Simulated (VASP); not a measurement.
# BaTiO3 in VASP: settings compared, part 2 of 2

VASP 6.6.1.

## 4. Single point, PBEsol+U

This run uses another cell than the first one, of 12.68 Å³/atom.

INCAR

```
SYSTEM = BaTiO3
PREC = Accurate
ENCUT = 520
EDIFF = 1E-6
ISMEAR = -1
SIGMA = 0.05
LREAL = .False.
LASPH = .True.
NELM = 150
ALGO = Normal
ISIF = 2
LWAVE = .False.
LCHARG = .True.
LMAXMIX = 4
LDAU = .True.
LDAUTYPE = 2
LDAUL = -1 2 -1
LDAUU = 0 1 0
LDAUJ = 0 0 0
LDAUPRINT = 1
GGA = PS
LVHAR = .True.
NBANDS = 51
KPAR = 4
```

KPOINTS

```
regular mesh
0
Gamma
  7 7 4
  0 0 0
```

POSCAR

```
BaTiO3
1.0
    3.9875494152     -0.0037846358      0.0038326611
   -0.0037846358      3.9872994464     -0.0038175384
    0.0076653221     -0.0076350767      7.9759647644
Ba Ti O
2 2 6
Direct
    0.5055909092      0.4944326666      0.2528152808
    0.5055895774      0.4944337352      0.7528167774
    0.0154206618      0.9846306842      0.0077594809
    1.0154249711      0.9846307219      0.5077597822
    0.4892413685      1.0051169407      0.9974223916
    0.4892377806      1.0051175648      0.4974215369
    0.9948623411      0.5107195347      0.9974184171
    0.9948604523      0.5107196446      0.4974178070
    0.9948873046      0.0050991892      0.2445846728
   -0.0051153666      0.0050993280      0.7445838433
```

Potentials or basis: VASP PAW PBE potentials, release 64 (Ba_sv, Ti_sv, O).

Run with:

```console
$ cat potpaw_PBE.64/Ba_sv/POTCAR potpaw_PBE.64/Ti_sv/POTCAR potpaw_PBE.64/O/POTCAR > POTCAR
$ mpirun -np 4 vasp_std > vasp.out
```

OUTCAR:

```text
SYSTEM = BaTiO3
   PREC = Accurate
   ENCUT = 520
   EDIFF = 1E-6
   ISMEAR = -1
   LREAL = .False.
   LASPH = .True.
   NELM = 150
   ISIF = 2
   GGA = PS

 ion  position               nearest neighbor table
   1  0.506  0.494  0.253-   8 2.76   6 2.76   9 2.76   6 2.82   9 2.82   8 2.82   9 2.82   7 2.82
                             5 2.82   9 2.88   5 2.88   7 2.88   3 3.39   3 3.43   3 3.43   4 3.43
   2  0.506  0.494  0.753-   7 2.76   5 2.76  10 2.76   5 2.82  10 2.82   7 2.82  10 2.82   8 2.82
                             6 2.82  10 2.88   6 2.88   8 2.88   4 3.39   4 3.43   4 3.43   3 3.43
   3  0.015  0.985  0.008-   9 1.89   5 1.89   7 1.89   7 2.10   5 2.10  10 2.10   1 3.39   1 3.43
                             1 3.43   2 3.43   1 3.47   2 3.47   2 3.47   2 3.53
   4  0.015  0.985  0.508-  10 1.89   6 1.89   8 1.89   8 2.10   6 2.10   9 2.10   2 3.39   2 3.43
                             2 3.43   1 3.43   2 3.47   1 3.47   1 3.47   1 3.53
   5  0.489  0.005  0.997-   3 1.89   3 2.10   2 2.76   2 2.82   1 2.82   1 2.88
   6  0.489  0.005  0.497-   4 1.89   4 2.10   1 2.76   1 2.82   2 2.82   2 2.88
   7  0.995  0.511  0.997-   3 1.89   3 2.10   2 2.76   2 2.82   1 2.82   1 2.88
   8  0.995  0.511  0.497-   4 1.89   4 2.10   1 2.76   1 2.82   2 2.82   2 2.88
   9  0.995  0.005  0.245-   3 1.89   4 2.10   1 2.76   1 2.82   1 2.82   1 2.88
  10  0.995  0.005  0.745-   4 1.89   3 2.10   2 2.76   2 2.82   2 2.82   2 2.88

  LATTYP: Found a base centered monoclinic cell.
 ALAT       =    32.3842704912
 B/A-ratio  =     0.1739646237
 C/A-ratio  =     0.2462915478
 COS(beta)  =    -0.9846935364

  Lattice vectors:

 A1 = (  -0.0115460084,  -3.9720292930, -15.9481119904)
 A2 = (   3.9722187710,   0.0114855176, -15.9480968677)
 A3 = (   0.0076653221,  -0.0076350767,   7.9759647644)

Analysis of symmetry for initial positions (statically):
=====================================================================
 Subroutine PRICEL returns following result:

  LATTYP: Found a triclinic cell.
 ALAT       =     5.6337174285
 B/A-ratio  =     0.7078013947
 C/A-ratio  =     1.0000445900
 COS(alpha) =     0.0000180948
 COS(beta)  =     0.4999507955
 COS(gamma) =     0.7064572206
[... 257 lines left out ...]
  o =  0.2532  v = -0.0346  0.0222  0.9870 -0.0127 -0.1551  0.0000  0.0000  0.0000  0.0000  0.0000      0.0000  0.0000  0.0000  0.0000  0.0000  0.0000  0.0000  0.0000  0.0000  0.0000

 number of electron      80.0000018 magnetization

 Free energy of the ion-electron system (eV)
  ---------------------------------------------------
  ext. energy  EPLUGINS =         0.00000000
  ---------------------------------------------------
  free energy    TOTEN  =       -82.57124824 eV

  energy without entropy =      -82.57124824  energy(sigma->0) =      -82.57124824

 E-fermi :   4.9046     XC(G=0): -11.5671

 val. band max:        3.7321733685   @ k =  -0.4286   0.4286  -0.0000
 cond. band min:       6.0333093694   @ k =   0.0000   0.0000   0.0000
 fundamental gap:      2.3011360009
 Fermi energy:         4.9045699024

 k-point     1 :       0.0000    0.0000    0.0000
  band No.  band energies     occupation
      1     -52.5842      2.00000
      2     -52.5828      2.00000
      3     -28.9875      2.00000
      4     -28.9327      2.00000
      5     -28.9324      2.00000
      6     -28.9301      2.00000
[... 1285 lines left out ...]
     50      11.2087      0.00000
     51      11.3836      0.00000

 [... further k-points ...]

------------------------ aborting loop because EDIFF is reached ----------------------------------------

  FORCE on cell =-STRESS in cart. coord.  units (eV):
  Direction    XX          YY          ZZ          XY          YZ          ZX
  --------------------------------------------------------------------------------------
  -------------------------------------------------------------------------------------
  Total        1.9789405      1.9796139      1.9789046      0.0317621      0.0322273     -0.0322864
  in kB       25.0020922     25.0106005     25.0016389      0.4012846      0.4071622     -0.4079088
  external PRESSURE =      25.0047772 kB  Pullay stress =       0.0000000 kB

 VOLUME and BASIS-vectors are now :
 -----------------------------------------------------------------------------
  energy-cutoff  :      520.00
  volume of cell :      126.81
      direct lattice vectors                 reciprocal lattice vectors
     3.987549415 -0.003784636  0.003832661     0.250781048  0.000237804 -0.000240786
    -0.003784636  3.987299446 -0.003817538     0.000237804  0.250796768  0.000239849
     0.007665322 -0.007635077  7.975964764    -0.000120393  0.000119925  0.125376913

 POSITION                                       TOTAL-FORCE (eV/Angst)
 -----------------------------------------------------------------------------------
      2.01614      1.96761      2.01650        -0.019976      0.019874     -0.020121
      2.01996      1.96379      6.00449        -0.019976      0.019874     -0.020121
      0.05782      3.92590      0.05819        -0.105307      0.104853     -0.105852
      0.06167      3.92208      4.04617        -0.105307      0.104853     -0.105852
      1.95850      0.01094      7.95726         0.110043     -0.007551      0.007709
      1.95465      0.01476      3.96927         0.110043     -0.007551      0.007709
      3.97278      2.02501      7.95724         0.007595     -0.109592      0.007706
      3.96894      2.02883      3.96925         0.007595     -0.109592      0.007706
      3.96902      0.01470      1.95459         0.007645     -0.007583      0.110558
      3.97284      0.01088      5.94257         0.007645     -0.007583      0.110558
 -----------------------------------------------------------------------------------
    total drift:                               -0.000942      0.000937     -0.001065

  FREE ENERGIE OF THE ION-ELECTRON SYSTEM (eV)
  ---------------------------------------------------
  free  energy   TOTEN  =       -82.5712482384 eV

  energy  without entropy=      -82.5712482384  energy(sigma->0) =      -82.57124824
```

OSZICAR:

```text
N       E                     dE             d eps       ncg     rms          rms(c)
DAV:   1     0.995903605303E+03    0.99590E+03   -0.38939E+04 10098   0.170E+03
DAV:   2     0.495861911060E+02   -0.94632E+03   -0.88691E+03 11125   0.485E+02
DAV:   3    -0.944133853926E+02   -0.14400E+03   -0.14108E+03 13632   0.184E+02
DAV:   4    -0.102795507016E+03   -0.83821E+01   -0.83627E+01 14860   0.418E+01
DAV:   5    -0.103154068796E+03   -0.35856E+00   -0.35833E+00 14193   0.760E+00    0.340E+01
DAV:   6    -0.822831670648E+02    0.20871E+02   -0.10633E+02 14986   0.740E+01    0.138E+01
DAV:   7    -0.828276158826E+02   -0.54445E+00   -0.19565E+01 14463   0.232E+01    0.935E+00
DAV:   8    -0.826502133665E+02    0.17740E+00   -0.29143E+00 14780   0.130E+01    0.354E+00
DAV:   9    -0.825726050937E+02    0.77608E-01   -0.67491E-01 14470   0.625E+00    0.135E+00
DAV:  10    -0.826125118370E+02   -0.39907E-01   -0.28043E-01 13824   0.290E+00    0.181E+00
DAV:  11    -0.825714800253E+02    0.41032E-01   -0.11767E-01 14605   0.297E+00    0.255E-01
DAV:  12    -0.825713191223E+02    0.16090E-03   -0.88086E-03 12539   0.601E-01    0.885E-02
DAV:  13    -0.825712100873E+02    0.10903E-03   -0.65449E-04 15117   0.152E-01    0.561E-02
DAV:  14    -0.825712479518E+02   -0.37865E-04   -0.15661E-04 15127   0.876E-02    0.140E-02
DAV:  15    -0.825712480470E+02   -0.95212E-07   -0.30063E-05 14099   0.329E-02    0.577E-03
DAV:  16    -0.825712482384E+02   -0.19133E-06   -0.23392E-06 10094   0.134E-02
   1 F= -.82571248E+02 E0= -.82571248E+02  d E =-.269567E-10
```

stdout:

```text
POSCAR found type information on POSCAR BaTiO
 POSCAR found :  3 types and      10 ions
 scaLAPACK will be used
 -----------------------------------------------------------------------------
|                                                                             |
|                                                                             |
[... 26 lines left out ...]
|                                                                             |
 -----------------------------------------------------------------------------

 LDA part: xc-table for (Slater+PW92), standard interpolation
 POSCAR, INCAR and KPOINTS ok, starting setup
 FFT: planning ... GRIDC
 FFT: planning ... GRID_SOFT
 FFT: planning ... GRID
 WAVECAR not read
 entering main loop
```

Run time: 5.7 min. Hardware: 4 MPI ranks of Oxide Virtual Turin-like, shared host; peak memory 0.57 GiB.

What came out:

```
Free energy            : -82.5712 eV
Pressure               : 2.5 GPa
Largest force          : 0.182 eV/Å
Band gap on the k mesh : 2.30 eV
```

Forces on the atoms (eV/Å):
```
Ba  -0.020  0.020 -0.020
Ba  -0.020  0.020 -0.020
Ti  -0.105  0.105 -0.106
Ti  -0.105  0.105 -0.106
O    0.110 -0.008  0.008
O    0.110 -0.008  0.008
O    0.008 -0.110  0.008
O    0.008 -0.110  0.008
O    0.008 -0.008  0.111
O    0.008 -0.008  0.111
```

Levels at points of the mesh, in eV from the valence-band top:
| k point | band 36 | band 37 | band 38 | band 39 | band 40 | band 41 | band 42 | band 43 | band 44 | band 45 |
| --- | --- | --- | --- | --- | --- | --- | --- | --- | --- | --- |
| (0.00, 0.00, 0.00) | -0.87 | -0.78 | -0.38 | -0.28 | -0.28 | 2.30 | 2.30 | 2.42 | 2.49 | 3.87 |
| (0.00, 0.00, 0.50) | -1.21 | -0.58 | -0.58 | -0.55 | -0.55 | 2.40 | 2.40 | 3.10 | 3.10 | 3.17 |

Eigenvalues of the final occupation matrices:
```tsv
site	spin	trace	eigenvalues
site 3 d	1	0.89	0.13 0.13 0.13 0.25 0.25
site 3 d	2	0.89	0.13 0.13 0.13 0.25 0.25
site 4 d	1	0.89	0.13 0.13 0.13 0.25 0.25
site 4 d	2	0.89	0.13 0.13 0.13 0.25 0.25
```

Caveat: the PAW data sets were made with another functional, which shifts forces and pressure a little; spin-orbit coupling is left out, which moves the levels of the heavy elements.

## 5. The runs side by side

| level | U | cell | k mesh | gap on the mesh (eV) | pressure (GPa) | largest force (eV/Å) |
| --- | --- | --- | --- | --- | --- | --- |
| RPBE+D3(BJ) | - | a = 3.860, b = 3.860, c = 7.719 Å, 10 atoms, atomic positions A | 7 × 7 × 4 | 2.02 | 2.7 | - |
| PBEsol | - | a = 3.989, b = 3.990, c = 7.978 Å, angles 90.1, 89.9, 90.1°, 10 atoms, atomic positions B | 6 × 6 × 3 | 2.27 | 1.9 | 0.07 |
| PBEsol+U | Ti d U = 1.0 eV | a = 3.988, b = 3.987, c = 7.976 Å, angles 90.1, 89.9, 90.1°, 10 atoms, atomic positions C | 7 × 7 × 4 | 2.30 | 2.5 | 0.18 |

Alike in all rows: task single point; potentials or basis VASP PAW PBE potentials, release 64 (Ba_sv, Ti_sv, O); no spin polarisation; cutoff (eV) 520; smearing fermi-dirac 0.05 eV.

Caveats: the PAW data sets were made with another functional, which shifts forces and pressure a little; spin-orbit coupling is left out, which moves the levels of the heavy elements; the dispersion term is far too large for a dense solid, which distorts pressure and volume (at least some runs).

Absolute energies hang on the potentials; compare differences alone.
